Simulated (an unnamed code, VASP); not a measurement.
**Sc: VASP beside the unnamed code**

```
Sc
1.0
     3.28219    0.00000    0.00000
    -1.64109    2.84246    0.00000
     0.00000    0.00000   10.71962
Sc
4
Direct
  0.00000 0.00000 0.00000
  0.00000 0.00000 0.50000
  0.33333 0.66667 0.25000
  0.66667 0.33333 0.75000
```

Alike in both runs: task relaxation of cell and atoms; functional PBE; k mesh 11 × 11 × 3; occupations fermi-dirac, width 0.1 eV; no spin polarisation.

|  | VASP | unnamed code |
| --- | --- | --- |
| version | VASP 6.6.1 | unnamed code |
| potentials or method | VASP PAW PBE potentials, release 64 (Sc_sv) | plane waves (420 eV) with PAW, scalar-relativistic |
| plane-wave cutoff (eV) | 600 | 420 |
| valence electrons in the cell | 44 | 44 |

The unnamed code gave:

| Quantity | Value |
| --- | --- |
| relaxed volume (Å³/atom) | 24.74 |
| relaxed length of the cell vector where the two differ most in proportion (Å) | 10.520 |

Estimate VASP's values.

relaxed volume (Å³/atom): 24.75; relaxed length of the cell vector where the two differ most in proportion (Å): 10.533.

Cost of the runs:

|  | VASP | unnamed code |
| --- | --- | --- |
| wall time | not given | 32 s |
| run on | 1 core | 1 thread |
| processor | AMD EPYC 9R45 (Zen 5) | Intel Xeon Platinum 8259CL (Skylake/Cascade Lake) |
| launch command | `mpirun -np 1 vasp_std > vasp.out` | `dft run input.yaml --threads 1 --pin off --max-ram 3584MiB --backend cpu --events-out ev --progress --plain --runs-dir out` |

Each run was timed once on a host shared with other jobs, which can slow it. The unnamed code's time covers its whole relaxation, of 4 steps. The unnamed code was a development build.
